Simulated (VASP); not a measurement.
Wanted: the native input for a VASP 6.6.1 run.

```yaml
Task: single point
Functional: LDA
Potentials_or_basis: VASP PAW LDA potentials, release 64 (Pb_d, S, Se)
Cutoff: 520 eV
k_mesh: 12 × 12 × 1
Occupations: fermi-dirac, width 0.02 eV
Spin: no spin polarisation
Dipole_correction: yes
Further_INCAR_settings: ALGO = Normal; EDIFF = 1e-06; NBANDS = 20
```

The structure of PbSeS lies in POSCAR:

```
PbSeS
1.0
    3.8024350133      0.0000000000      0.0000000000
   -1.9012175066      3.2930053177      0.0000000000
    0.0000000000      0.0000000000     30.6034323592
Pb S Se
1 1 1
Direct
    0.3333333333      0.6666666667      0.2963727763
    0.6666666667      0.3333333333      0.3494938654
    0.6666666667      0.3333333333      0.2363873383
```

The input as run:

INCAR

```
PREC = Accurate ; ENCUT = 520
EDIFF = 1E-6 ; ISMEAR = -1
SIGMA = 0.02 ; LREAL = False
LASPH = True ; NELM = 80
ALGO = Normal ; ISIF = 2
LWAVE = False ; LCHARG = False
LDIPOL = True ; IDIPOL = 3
DIPOL = 0.5 0.5 0.294 ; GGA = CA
NBANDS = 20
```

KPOINTS

```
regular mesh
0
Gamma
  12 12 1
```

Potentials or basis: VASP PAW LDA potentials, release 64 (Pb_d, S, Se).

Run with:

```sh
$ cat potpaw_LDA.64/Pb_d/POTCAR potpaw_LDA.64/S/POTCAR potpaw_LDA.64/Se/POTCAR > POTCAR
$ mpirun -np 1 vasp_std > vasp.out
```

Results of the run:

```json
{
 "Largest force": "0.217 eV/Å",
 "Band gap on the k mesh": "zero (bands 13 and 14 overlap by 0.35 eV)"
}
```

Caveat: spin-orbit coupling is left out, which moves the levels of the heavy elements.

Run time: 3 min on 1 thread of Intel(R) Xeon(R) Platinum 8488C (Sapphire Rapids), on a shared host, peak memory 0.43 GiB.
